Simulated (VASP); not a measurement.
**Ru: single point with PBEsol**

The system is Ru.

```xyz
2
Lattice="2.6896 0.0000 0.0000 -1.3448 2.3292 0.0000 0.0000 0.0000 4.2524" Properties=species:S:1:pos:R:3 pbc="T T T"
Ru    0.0000    1.5528    1.0631
Ru    1.3448    0.7764    3.1893
```

```yaml
Program: VASP 6.6.1
Task: single point
Functional: PBEsol
Potentials_or_basis: VASP PAW PBE potentials, release 64 (Ru_pv)
Cutoff: 500 eV
k_mesh: 18 × 18 × 10
Occupations: gaussian, width 0.1 eV
Spin: no spin polarisation
```

```yaml
Pressure: 0.0 GPa
Band_gap_on_the_k_mesh: zero (bands 14 and 15 overlap by 3.22 eV)
```

Levels at points of the mesh, in eV from the Fermi level:
```csv
k point,band 12,band 13,band 14,band 15,band 16,band 17
"(0.00, 0.00, 0.00)",-1.97,-1.97,-1.43,-1.43,1.24,1.24
"(0.50, 0.00, 0.00)",-1.86,-1.56,1.49,1.93,2.01,4.17
"(0.00, 0.00, 0.50)",-2.85,-2.79,-2.79,0.58,0.58,0.58
"(0.50, 0.00, 0.50)",-1.09,0.45,0.45,1.76,1.76,3.45
```

It used 88 s of CPU time on 1 thread of Intel Xeon 8481C, with other jobs on the host.

Caveat: the PAW data sets were made with another functional, which shifts forces and pressure a little.
